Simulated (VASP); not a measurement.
# Mn (I-43m) in VASP: further runs

Runs on Mn. Level: RPBE. Tasks: single point.

Program: VASP 6.6.1. These are calculated values, not measurements. Logs are shortened: lines on timing, memory, paths and dates and some standing lists are left out, and cuts for length are marked.

### Step 1. The cell of the first run

It takes space group I-43m (No. 217, cubic). The conventional cell has a = 8.738 Å, b = 8.738 Å, c = 8.738 Å, α = 90.00°, β = 90.00°, γ = 90.00°. Within 3.3 Å of Mn (site symmetry 3m) lie 16 Mn at 2.52 to 2.84 Å. Mn (site symmetry m) has 13 Mn at 2.27 to 2.84 Å within 3.0 Å. Mn (site symmetry m) has 12 Mn at 2.19 to 2.82 Å within 2.9 Å. Mn (site symmetry -43m) has 16 Mn at 2.72 to 2.79 Å within 3.6 Å.

### Step 2. Single point, RPBE, collinear spin, ferrimagnetic start

Contents of INCAR:

```
ALGO = Normal
EDIFF = 1E-6
ENCUT = 520
GGA = RP
ISIF = 2
ISMEAR = -1
ISPIN = 2
LASPH = T
LCHARG = F
LMAXMIX = 4
LORBIT = 11
LREAL = Auto
LUSENCCL = F
LWAVE = F
MAGMOM = 2.5 -0.8 -0.8 -0.4 -0.4 -0.4 2.5 -0.8 -0.8 -0.4 -0.4 -0.4 2.5 -0.8 -0.8 -0.4 -0.4 -0.4 3 2.5 -0.8 -0.8 -0.8 -0.8 -0.8 -0.8 -0.4 -0.4 -0.4
NBANDS = 212
NELM = 150
PREC = Accurate
SIGMA = 0.05
```

Contents of KPOINTS:

```
k-points
0
Gamma
  3 3 3
```

Contents of POSCAR:

```
Mn
1.0
   -4.3690096262      4.3690096262      4.3690096262
    4.3690096262     -4.3690096262      4.3690096262
    4.3690096262      4.3690096262     -4.3690096262
Mn
29
Direct
    0.3689171420      1.0000000000      1.0000000000
    0.6118534334      0.3231637992      1.0000000000
    0.6118534334      1.0000000000      0.3231637992
    0.8043478798      0.6269961681      1.0000000000
    0.8043478798      1.0000000000      0.6269961681
    0.8226482883      0.1956521202      0.1956521202
    1.0000000000      0.3689171420      0.0000000000
    0.3231637992      0.6118534334      0.0000000000
    1.0000000000      0.6118534334      0.3231637992
    0.6269961681      0.8043478798      0.0000000000
    1.0000000000      0.8043478798      0.6269961681
    0.1956521202      0.8226482883      0.1956521202
    1.0000000000      0.0000000000      0.3689171420
    1.0000000000      0.3231637992      0.6118534334
    0.3231637992      0.0000000000      0.6118534334
    1.0000000000      0.6269961681      0.8043478798
    0.6269961681      1.0000000000      0.8043478798
    0.1956521202      0.1956521202      0.8226482883
    1.0000000000      1.0000000000      1.0000000000
    0.6310828580      0.6310828580      0.6310828580
    0.3881465666      0.3881465666      0.7113103658
    0.7113103658      0.3881465666      0.3881465666
    0.3881465666      0.7113103658      0.3881465666
    0.6768362008      0.6768362008      0.2886896342
    0.2886896342      0.6768362008      0.6768362008
    0.6768362008      0.2886896342      0.6768362008
    0.3730038319      0.3730038319      0.1773517117
    0.1773517117      0.3730038319      0.3730038319
    0.3730038319      0.1773517117      0.3730038319
```

Potentials or basis: VASP PAW PBE potentials, release 64 (Mn_pv).

On the command line:

```
$ cat potpaw_PBE.64/Mn_pv/POTCAR > POTCAR
$ mpirun -np 1 vasp_std > vasp.out
```

OUTCAR:

```text
EDIFF = 1E-6
   ENCUT = 520
   GGA = RP
   ISIF = 2
   ISMEAR = -1
   ISPIN = 2
   LASPH = T
   LORBIT = 11
   LREAL = Auto
   NELM = 150
   PREC = Accurate

 ion  position               nearest neighbor table
   1  0.369  0.000  0.000-   2 2.52   3 2.52  25 2.52  11 2.68  29 2.68  18 2.68  12 2.68  27 2.68
                            16 2.68  19 2.79  17 2.82  10 2.82   6 2.82  15 2.84   8 2.84  22 2.84
   2  0.612  0.323  0.000-   4 2.27   6 2.46  17 2.46   1 2.52  21 2.59  24 2.59  15 2.60  22 2.60
                             9 2.60  26 2.60  18 2.64  27 2.64   7 2.84
   3  0.612  0.000  0.323-   5 2.27   6 2.46  10 2.46   1 2.52  23 2.59  26 2.59  22 2.60   8 2.60
                            24 2.60  14 2.60  12 2.64  29 2.64  13 2.84
   4  0.804  0.627  0.000-  10 2.19   2 2.27  12 2.42  16 2.42   9 2.46  26 2.46  24 2.64  21 2.64
                            20 2.68  13 2.68  19 2.72   7 2.82
   5  0.804  0.000  0.627-  17 2.19   3 2.27  11 2.42  18 2.42  14 2.46  24 2.46  26 2.64  23 2.64
                             7 2.68  20 2.68  19 2.72  13 2.82
   6  0.823  0.196  0.196-  28 2.19  22 2.27  10 2.42  17 2.42   2 2.46   3 2.46  14 2.64   9 2.64
                             7 2.68  13 2.68  19 2.72   1 2.82
   7  0.000  0.369  0.000-   8 2.52   9 2.52  26 2.52   5 2.68  28 2.68  18 2.68   6 2.68  27 2.68
                            17 2.68  19 2.79   4 2.82  12 2.82  16 2.82  14 2.84   2 2.84  23 2.84
   8  0.323  0.612  0.000-  10 2.27  12 2.46  16 2.46   7 2.52  21 2.59  24 2.59  14 2.60  23 2.60
                             3 2.60  25 2.60  18 2.64  27 2.64   1 2.84
   9  0.000  0.612  0.323-  11 2.27   4 2.46  12 2.46   7 2.52  22 2.59  25 2.59   2 2.60  23 2.60
[... 27 lines left out ...]
  23  0.388  0.711  0.388-  12 2.27  27 2.46  28 2.46  20 2.52  15 2.59   3 2.59  24 2.60  25 2.60
                             9 2.60   8 2.60  17 2.64   5 2.64   7 2.84
  24  0.677  0.677  0.289-  27 2.27  11 2.46   5 2.46  13 2.52   8 2.59   2 2.59   9 2.60  22 2.60
                            23 2.60   3 2.60  10 2.64   4 2.64  20 2.84
  25  0.289  0.677  0.677-  28 2.27  17 2.46  10 2.46   1 2.52   9 2.59  14 2.59   8 2.60  21 2.60
                            23 2.60  15 2.60  11 2.64  16 2.64  20 2.84
  26  0.677  0.289  0.677-  29 2.27  16 2.46   4 2.46   7 2.52   3 2.59  15 2.59  14 2.60  21 2.60
                            22 2.60   2 2.60  17 2.64   5 2.64  20 2.84
  27  0.373  0.373  0.177-  18 2.19  24 2.27  28 2.42  29 2.42  23 2.46  22 2.46   2 2.64   8 2.64
                             7 2.68   1 2.68  19 2.72  20 2.82
  28  0.177  0.373  0.373-   6 2.19  25 2.27  27 2.42  29 2.42  21 2.46  23 2.46  14 2.64   9 2.64
                             7 2.68  13 2.68  19 2.72  20 2.82
  29  0.373  0.177  0.373-  12 2.19  26 2.27  27 2.42  28 2.42  21 2.46  22 2.46  15 2.64   3 2.64
                             1 2.68  13 2.68  19 2.72  20 2.82

  LATTYP: Found a body centered cubic cell.
 ALAT       =     8.7380192524

  Lattice vectors:

 A1 = (  -4.3690096262,   4.3690096262,   4.3690096262)
 A2 = (   4.3690096262,  -4.3690096262,   4.3690096262)
 A3 = (   4.3690096262,   4.3690096262,  -4.3690096262)

Analysis of symmetry for initial positions (statically):
=====================================================================
 Subroutine PRICEL returns:
 Original cell was already a primitive cell.

 Routine SETGRP: Setting up the symmetry group for a
 body centered cubic supercell.

 Subroutine GETGRP returns: Found 24 space group operations
 (whereof 24 operations were pure point group operations)
 out of a pool of 48 trial point group operations.

The static configuration has the point symmetry T_d .

Analysis of symmetry for dynamics (positions and initial velocities):
=====================================================================
 Subroutine PRICEL returns:
 Original cell was already a primitive cell.

 Routine SETGRP: Setting up the symmetry group for a
 body centered cubic supercell.

 Subroutine GETGRP returns: Found 24 space group operations
 (whereof 24 operations were pure point group operations)
 out of a pool of 48 trial point group operations.

The dynamic configuration has the point symmetry T_d .

Analysis of structural, dynamic, and magnetic symmetry:
=====================================================================
 Subroutine PRICEL returns:
 Original cell was already a primitive cell.

 Routine SETGRP: Setting up the symmetry group for a
 body centered cubic supercell.

 Subroutine GETGRP returns: Found 24 space group operations
 (whereof 24 operations were pure point group operations)
 out of a pool of 48 trial point group operations.

The overall configuration has the point symmetry T_d .

 Subroutine INISYM returns: Found 24 space group operations
 (whereof 24 operations are pure point group operations),
 and found     1 'primitive' translations

----------------------------------------------------------------------------------------

[... 124 lines left out ...]
   NELM   =    150;   NELMIN=  2; NELMDL= -5     # of ELM steps
   EDIFF  = 0.1E-05   stopping-criterion for ELM
   LREAL  =      T    real-space projection
   EDIFFG = 0.1E-04   stopping-criterion for IOM
   NSW    =      0    number of steps for IOM
   IBRION =     -1    ionic relax: 0-MD 1-quasi-New 2-CG
   NFREE  =      0    steps in history (QN), initial steepest desc. (CG)
   ISIF   =      2    stress and relaxation
   ISYM   =      2    0-nonsym 1-usesym 2-fastsym
   POTIM  = 0.5000    time-step for ionic-motion
   TEBEG  =    0.0;   TEEND  =   0.0 temperature during run
   PSTRESS=    0.0 pullay stress
   NELECT =     377.0000    total number of electrons
   NUPDOWN=      -1.0000    fix difference up-down
   EMIN   =  10.00;   EMAX   =-10.00  energy-range for DOS
   EFERMI =   0.00;   METHOD = LEGACY
   ISMEAR =    -1;   SIGMA  =   0.05  broadening in eV -4-tet -1-fermi 0-gaus
   EFERMI_NEDOS =   21; number of points for ismear=-14 and -15
   IALGO  =     38    algorithm
   IMIX   =      4    mixing-type and parameters
     AMIX     =   0.40;   BMIX     =  1.00
     AMIX_MAG =   1.60;   BMIX_MAG =  1.00
  volume/ion in A,a.u.               =      11.50        77.63
  Fermi-wavevector in a.u.,A,eV,Ry     =   1.705240  3.222437 39.563631  2.907845
  Thomas-Fermi vector in A             =   2.784497
   LORBIT       =     11    0 simple, 1 ext, 2 COOP (PROOUT), +10 PAW based schemes
   GGA     = RP    functional components
   LHFCALC =     F    Hartree Fock is set to
   AEXX    =    0.0000 exact exchange contribution
   IVDW    =     0    specifies the selected vdW correction
   LEPSILON=     F    determine dielectric tensor
   LRPA    =     F    only Hartree local field effects (RPA)
 spin polarized calculation
  energy-cutoff  :      520.00
  volume of cell :      333.59
 maximum number of plane-waves:      9016
   NGX = 29   NGY = 29   NGZ = 29

 number of electron     377.0000151 magnetization       0.1572877

 number of electron     377.0000151 magnetization      -0.0011990

 Free energy of the ion-electron system (eV)
  ---------------------------------------------------
  ext. energy  EPLUGINS =         0.00000000
  ---------------------------------------------------
  free energy    TOTEN  =      -244.38114925 eV

  energy without entropy =     -244.05257154  energy(sigma->0) =     -244.21686039

 E-fermi :   9.7281     XC(G=0): -13.4784

 val. band max:        9.7243949747   @ k =   0.0000   0.0000   0.0000
 cond. band min:       9.7538798600   @ k =   0.3333   0.0000   0.0000
 fundamental gap:      0.0294848854
 Fermi energy:         9.7280603760

 spin component 1

 k-point     1 :       0.0000    0.0000    0.0000
  band No.  band energies     occupation
      1     -38.8312      1.00000
      2     -38.7815      1.00000
      3     -38.7815      1.00000
      4     -38.7440      1.00000
      5     -38.7440      1.00000
      6     -38.7440      1.00000
[... 801 lines left out ...]
    199      10.1211      0.00039
    200      10.1211      0.00039
 Fermi energy:         9.7280603760

 spin component 2

 k-point     1 :       0.0000    0.0000    0.0000
  band No.  band energies     occupation
      1     -38.8312      1.00000
      2     -38.7815      1.00000
      3     -38.7815      1.00000
      4     -38.7440      1.00000
      5     -38.7440      1.00000
      6     -38.7440      1.00000
[... 801 lines left out ...]
    199      10.1211      0.00039
    200      10.1211      0.00039
 [bands above 200 left out]

------------------------ aborting loop because EDIFF is reached ----------------------------------------

  FORCE on cell =-STRESS in cart. coord.  units (eV):
  Direction    XX          YY          ZZ          XY          YZ          ZX
  --------------------------------------------------------------------------------------
  -------------------------------------------------------------------------------------
  Total      -19.4928926    -19.4928926    -19.4928926      0.0000000      0.0000000      0.0000000
  in kB      -93.6219919    -93.6219919    -93.6219919      0.0000000      0.0000000      0.0000000
  external PRESSURE =     -93.6219919 kB  Pullay stress =       0.0000000 kB

 VOLUME and BASIS-vectors are now :
 -----------------------------------------------------------------------------
  energy-cutoff  :      520.00
  volume of cell :      333.59
      direct lattice vectors                 reciprocal lattice vectors
    -4.369009626  4.369009626  4.369009626     0.000000000  0.114442412  0.114442412
     4.369009626 -4.369009626  4.369009626     0.114442412  0.000000000  0.114442412
     4.369009626  4.369009626 -4.369009626     0.114442412  0.114442412  0.000000000

 POSITION                                       TOTAL-FORCE (eV/Angst)
 -----------------------------------------------------------------------------------
     -1.61180      1.61180      1.61180         0.276464     -0.276464     -0.276464
     -1.26129      1.26129      4.08510        -0.066890      0.066890     -0.305474
     -1.26129      4.08510      1.26129        -0.066890     -0.305474      0.066890
     -0.77485      0.77485      6.25356         0.015548     -0.015548      0.484709
     -0.77485      6.25356      0.77485         0.015548      0.484709     -0.015548
     -1.88455      3.59416      3.59416        -0.484709      0.015548      0.015548
[... 21 lines left out ...]
      2.48446      0.77485      0.77485        -0.484709     -0.015548     -0.015548
      0.77485      2.48446      0.77485        -0.015548     -0.484709     -0.015548
 -----------------------------------------------------------------------------------
    total drift:                                0.000010      0.000010      0.000012

  FREE ENERGIE OF THE ION-ELECTRON SYSTEM (eV)
  ---------------------------------------------------
  free  energy   TOTEN  =      -244.3811492506 eV

  energy  without entropy=     -244.0525715352  energy(sigma->0) =     -244.21686039

 total charge

# of ion       s       p       d       tot
------------------------------------------
    1        0.348   6.310   5.011  11.670
    2        0.400   6.373   5.093  11.866
    3        0.400   6.373   5.093  11.866
    4        0.427   6.400   5.149  11.976
    5        0.427   6.400   5.149  11.976
    6        0.427   6.400   5.149  11.976
[... 21 lines left out ...]
   28        0.427   6.400   5.149  11.976
   29        0.427   6.400   5.149  11.976
--------------------------------------------------
tot         11.656 184.807 147.917 344.379

 magnetization (x)

# of ion       s       p       d       tot
------------------------------------------
    1        0.000   0.000   0.000   0.000
    2       -0.000  -0.000  -0.000  -0.000
    3       -0.000  -0.000  -0.000  -0.000
    4        0.000   0.000   0.000   0.000
    5        0.000   0.000   0.000   0.000
    6        0.000   0.000   0.000   0.000
[... 21 lines left out ...]
   28        0.000   0.000   0.000   0.000
   29        0.000   0.000   0.000   0.000
--------------------------------------------------
tot          0.000  -0.000  -0.001  -0.001
```

It took 13 min on 1 × NVIDIA H100 80GB with 1 thread of AMD EPYC 7R13 (Zen 3), shared host; peak memory 1.7 GiB.

Results:

```yaml
Free_energy: -244.3811 eV
Pressure: -9.4 GPa
Largest_force: 0.485 eV/Å
Net_moment: 0.00 μB per cell
Valence_electrons_inside_the_program's_atomic_spheres: Mn 11.67, 11.87, 11.98, 11.60 (each value once)
```

Forces in eV/Å, atoms in the order of the input:
```
Mn   0.276 -0.276 -0.276
Mn  -0.067  0.067 -0.305
Mn  -0.067 -0.305  0.067
Mn   0.016 -0.016  0.485
Mn   0.016  0.485 -0.016
Mn  -0.485  0.016  0.016
Mn  -0.276  0.276 -0.276
Mn   0.067 -0.067 -0.305
Mn  -0.305 -0.067  0.067
Mn  -0.016  0.016  0.485
Mn   0.485  0.016 -0.016
Mn   0.016 -0.485  0.016
Mn  -0.276 -0.276  0.276
Mn  -0.305  0.067 -0.067
Mn   0.067 -0.305 -0.067
Mn   0.485 -0.016  0.016
Mn  -0.016  0.485  0.016
Mn   0.016  0.016 -0.485
Mn   0.000  0.000  0.000
Mn   0.276  0.276  0.276
Mn  -0.067 -0.067  0.305
Mn   0.305 -0.067 -0.067
Mn  -0.067  0.305 -0.067
Mn   0.067  0.067  0.305
Mn   0.305  0.067  0.067
Mn   0.067  0.305  0.067
Mn  -0.016 -0.016 -0.485
Mn  -0.485 -0.016 -0.016
Mn  -0.016 -0.485 -0.016
```

Caveat: the cell stands under tension; the moments typed at the start vanished in this run; the PAW data sets were made with another functional, which shifts forces and pressure a little.

(Part 1 of 2 ends here.)
